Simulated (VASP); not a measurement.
# Al16Cl in VASP: relaxation of the atoms with PBE

Aim: the relaxation of the atoms of Al16Cl with PBE.

Everything below comes from runs of VASP 6.6.1. Logs are shortened: lines on timing, memory, paths and dates and some standing lists are left out, and cuts for length are marked.

## (1) The cell of the first run

The cell holds a slab with vacuum, 17 atoms: a = 5.714 Å, b = 8.080 Å, c = 19.743 Å, α = 90.00°, β = 90.00°, γ = 90.00°.

## (2) Relaxation of the atoms, PBE

INCAR reads:

```
PREC = Accurate ; ENCUT = 520
EDIFF = 1E-7 ; ISMEAR = 0
SIGMA = 0.1 ; LREAL = Auto
LASPH = T ; NELM = 80
ALGO = Fast ; ISIF = 2
LWAVE = F ; LCHARG = F
LDIPOL = T ; IDIPOL = 3
DIPOL = 0.5 0.5 0.323 ; GGA = PE
IBRION = 2 ; NSW = 36
EDIFFG = -0.025 ; KPAR = 4
```

KPOINTS reads:

```
regular mesh
0
Gamma
  5 4 1
```

POSCAR reads:

```
Al16Cl
1.0
    5.7135165838      0.0000000000      0.0000000000
    0.0000000000      8.0801326417      0.0000000000
    0.0000000000      0.0000000000     19.7432787023
Al Cl
16 1
Selective dynamics
Direct
    0.2500000000      0.2500000000      0.2026005944  F F F
    0.2500000000      0.7500000000      0.2026005944  F F F
    0.7500000000      0.2500000000      0.2026005944  F F F
    0.7500000000      0.7500000000      0.2026005944  F F F
    0.0000000000      0.0000000000      0.2749482104  F F F
    0.0000000000      0.5000000000      0.2749482104  F F F
    0.5000000000      0.0000000000      0.2749482104  F F F
    0.5000000000      0.5000000000      0.2749482104  F F F
    0.2500000000      0.2500000000      0.3495466405  F F F
    0.2500000000      0.7500000000      0.3495466405  F F F
    0.7500000000      0.2500000000      0.3495466405  F F F
    0.7500000000      0.7500000000      0.3495466405  F F F
    0.0000000000      0.0000000000      0.4175232912  F F F
    0.0000000000      0.5000000000      0.4175232912  F F F
    0.5000000000      0.0000000000      0.4175232912  F F F
    0.5000000000      0.5000000000      0.4175232912  F F F
    0.2500000000      0.0500000000      0.5040685457  F F T
```

Potentials or basis: VASP PAW PBE potentials, release 64 (Al, Cl).

The run is started by

```console
$ cat potpaw_PBE.64/Al/POTCAR potpaw_PBE.64/Cl/POTCAR > POTCAR
$ mpirun -np 4 vasp_std > vasp.out
```

OUTCAR:

```text
PREC = Accurate
   ENCUT = 520
   EDIFF = 1E-7
   ISMEAR = 0
   LREAL = Auto
   LASPH = T
   NELM = 80
   ISIF = 2
   GGA = PE
   IBRION = 2
   NSW = 36
   EDIFFG = -0.025

 ion  position               nearest neighbor table
   1  0.250  0.250  0.203-   3 2.86   3 2.86   6 2.86   7 2.86   8 2.86   5 2.86   9 2.90
   2  0.250  0.750  0.203-   4 2.86   4 2.86   6 2.86   7 2.86   8 2.86   5 2.86  10 2.90
   3  0.750  0.250  0.203-   1 2.86   1 2.86   6 2.86   7 2.86   8 2.86   5 2.86  11 2.90
   4  0.750  0.750  0.203-   2 2.86   2 2.86   6 2.86   7 2.86   8 2.86   5 2.86  12 2.90
   5  0.000  0.000  0.275-  13 2.81   7 2.86   7 2.86   4 2.86   1 2.86   2 2.86   3 2.86  11 2.88
                            12 2.88   9 2.88  10 2.88
   6  0.000  0.500  0.275-  14 2.81   8 2.86   8 2.86   4 2.86   1 2.86   2 2.86   3 2.86  11 2.88
                            12 2.88   9 2.88  10 2.88
   7  0.500  0.000  0.275-  15 2.81   5 2.86   5 2.86   4 2.86   1 2.86   2 2.86   3 2.86  11 2.88
                            12 2.88   9 2.88  10 2.88
   8  0.500  0.500  0.275-  16 2.81   6 2.86   6 2.86   4 2.86   1 2.86   2 2.86   3 2.86  11 2.88
                            12 2.88   9 2.88  10 2.88
   9  0.250  0.250  0.350-  13 2.81  14 2.81  15 2.81  16 2.81  11 2.86  11 2.86   7 2.88   8 2.88
                             5 2.88   6 2.88   1 2.90
  10  0.250  0.750  0.350-  13 2.81  14 2.81  15 2.81  16 2.81  12 2.86  12 2.86   7 2.88   8 2.88
                             5 2.88   6 2.88   2 2.90
  11  0.750  0.250  0.350-  13 2.81  14 2.81  15 2.81  16 2.81   9 2.86   9 2.86   7 2.88   8 2.88
[... 5 lines left out ...]
  14  0.000  0.500  0.418-   9 2.81  10 2.81  11 2.81  12 2.81   6 2.81  16 2.86  16 2.86
  15  0.500  0.000  0.418-  17 2.26  10 2.81  11 2.81  12 2.81   9 2.81   7 2.81  13 2.86  13 2.86

  16  0.500  0.500  0.418-   9 2.81  10 2.81  11 2.81  12 2.81   8 2.81  14 2.86  14 2.86
  17  0.250  0.050  0.504-  13 2.26  15 2.26

  LATTYP: Found a simple orthorhombic cell.
 ALAT       =     5.7135165838
 B/A-ratio  =     1.4142135624
 C/A-ratio  =     3.4555388810

  Lattice vectors:

 A1 = (   5.7135165838,   0.0000000000,   0.0000000000)
 A2 = (   0.0000000000,   8.0801326417,   0.0000000000)
 A3 = (   0.0000000000,   0.0000000000,  19.7432787023)

Analysis of symmetry for initial positions (statically):
=====================================================================
 Subroutine PRICEL returns:
 Original cell was already a primitive cell.

 Routine SETGRP: Setting up the symmetry group for a
 simple orthorhombic supercell.

 Subroutine GETGRP returns: Found  2 space group operations
 (whereof  1 operations were pure point group operations)
 out of a pool of  8 trial point group operations.

The static configuration has the point symmetry C_1 .
 The point group associated with its full space group is C_1h.

Analysis of symmetry for dynamics (positions and initial velocities):
[... 178 lines left out ...]
 maximum number of plane-waves:     24626
   NGX = 21   NGY = 31   NGZ = 73

--------------------------------------- Ionic step        1  -------------------------------------------

 number of electron      55.0000001 magnetization

 Free energy of the ion-electron system (eV)
  ---------------------------------------------------
  ext. energy  EPLUGINS =         0.00000000
  ---------------------------------------------------
  free energy    TOTEN  =       -58.25003764 eV

  energy without entropy =      -58.19591323  energy(sigma->0) =      -58.22297543

------------------------ aborting loop because EDIFF is reached ----------------------------------------

  FORCE on cell =-STRESS in cart. coord.  units (eV):
  Direction    XX          YY          ZZ          XY          YZ          ZX
  --------------------------------------------------------------------------------------
  -------------------------------------------------------------------------------------
  Total      -10.4831687     -2.7160056      1.5669507      0.0000000      0.1789622      0.0000000
  in kB      -18.4273082     -4.7741932      2.7543850      0.0000000      0.3145797      0.0000000
  external PRESSURE =      -6.8157054 kB  Pullay stress =       0.0000000 kB
[... 32 lines left out ...]
  FREE ENERGIE OF THE ION-ELECTRON SYSTEM (eV)
  ---------------------------------------------------
  free  energy   TOTEN  =       -58.2500376396 eV

  energy  without entropy=      -58.1959132288  energy(sigma->0) =      -58.22297543

 dipolmoment           0.000000      0.000000     -0.007135 electrons x Angstroem

--------------------------------------- Ionic step        2  -------------------------------------------

 number of electron      55.0000003 magnetization

------------------------ aborting loop because EDIFF is reached ----------------------------------------
[... 97 lines left out ...]
--------------------------------------- Ionic step        4  -------------------------------------------

 number of electron      55.0000003 magnetization

 dipolmoment           0.000000      0.000000      0.086791 electrons x Angstroem

 Free energy of the ion-electron system (eV)
  ---------------------------------------------------
  ext. energy  EPLUGINS =         0.00000000
  ---------------------------------------------------
  free energy    TOTEN  =       -58.41275328 eV

  energy without entropy =      -58.36258311  energy(sigma->0) =      -58.38766820

 E-fermi :  -0.4097     XC(G=0):  -4.2109

 val. band max:       -0.4311085000   @ k =   0.2000   0.2500   0.0000
 cond. band min:      -0.3904067157   @ k =   0.0000   0.0000   0.0000
 fundamental gap:      0.0407017843
 Fermi energy:        -0.4096910433

 k-point     1 :       0.0000    0.0000    0.0000
  band No.  band energies     occupation
      1     -16.7265      2.00000
      2     -10.6613      2.00000
      3      -8.5272      2.00000
      4      -8.4093      2.00000
      5      -8.2701      2.00000
      6      -6.5317      2.00000
[... 340 lines left out ...]
     35       1.4720      0.00000
     36       1.5648      0.00000

------------------------ aborting loop because EDIFF is reached ----------------------------------------

 vacuum level on the upper side and lower side of the slab       (xc-potential included)         0.050        -0.262

  FORCE on cell =-STRESS in cart. coord.  units (eV):
  Direction    XX          YY          ZZ          XY          YZ          ZX
  --------------------------------------------------------------------------------------
  -------------------------------------------------------------------------------------
  Total      -12.9338719     -3.1221496     -0.7606678      0.0000000     -0.2347989      0.0000000
  in kB      -22.7351528     -5.4881129     -1.3371014      0.0000000     -0.4127294      0.0000000
  external PRESSURE =      -9.8534557 kB  Pullay stress =       0.0000000 kB
[... 32 lines left out ...]
  FREE ENERGIE OF THE ION-ELECTRON SYSTEM (eV)
  ---------------------------------------------------
  free  energy   TOTEN  =       -58.4127532800 eV

  energy  without entropy=      -58.3625831114  energy(sigma->0) =      -58.38766820

 reached required accuracy - stopping structural energy minimisation

 vacuum level on the upper side and lower side of the slab         3.919         3.592
```

Wall time 9.5 min (4 MPI ranks of Oxide Virtual Turin-like, shared host); peak memory 0.94 GiB.

What came out:

| Item | Value |
| --- | --- |
| Free energy | -58.4128 eV |
| Energy gained by relaxing | 9.6 meV/atom |
| Ionic steps | 4 |
| Band gap on the k mesh | zero (an odd number of electrons rules out a gap without spin polarisation) |

Step by step:
| step | energy change (eV) | largest force on free atoms (eV/Å) | pressure (GPa) |
| --- | --- | --- | --- |
| 1 | 0.0000 | 1.6353 | -0.68 |
| 2 | -0.1007 | 0.9414 | -0.81 |
| 3 | -0.1624 | 0.0548 | -1.00 |
| 4 | -0.1627 | 0.0123 | -0.99 |

Final structure:
```xyz
17
Lattice="5.7135 0.0000 0.0000 0.0000 8.0801 0.0000 0.0000 0.0000 19.7433" Properties=species:S:1:pos:R:3 pbc="T T T"
Al    1.4284    2.0200    4.0000
Al    1.4284    6.0601    4.0000
Al    4.2851    2.0200    4.0000
Al    4.2851    6.0601    4.0000
Al    0.0000    0.0000    5.4284
Al    0.0000    4.0401    5.4284
Al    2.8568    0.0000    5.4284
Al    2.8568    4.0401    5.4284
Al    1.4284    2.0200    6.9012
Al    1.4284    6.0601    6.9012
Al    4.2851    2.0200    6.9012
Al    4.2851    6.0601    6.9012
Al    0.0000    0.0000    8.2433
Al    0.0000    4.0401    8.2433
Al    2.8568    0.0000    8.2433
Al    2.8568    4.0401    8.2433
Cl    1.4284    0.4040   10.1726
```

Levels at points of the mesh, in eV from the Fermi level:
```csv
k point,band 25,band 26,band 27,band 28,band 29,band 30,band 31,band 32
"(0.00, 0.00, 0.00)",-0.88,-0.79,-0.70,-0.55,0.02,0.14,0.22,1.31
"(0.00, 0.50, 0.00)",-0.95,-0.89,-0.87,-0.54,0.23,0.25,0.62,0.73
```

The gap in the log of VASP goes by the Fermi energy; the results here count the filled bands.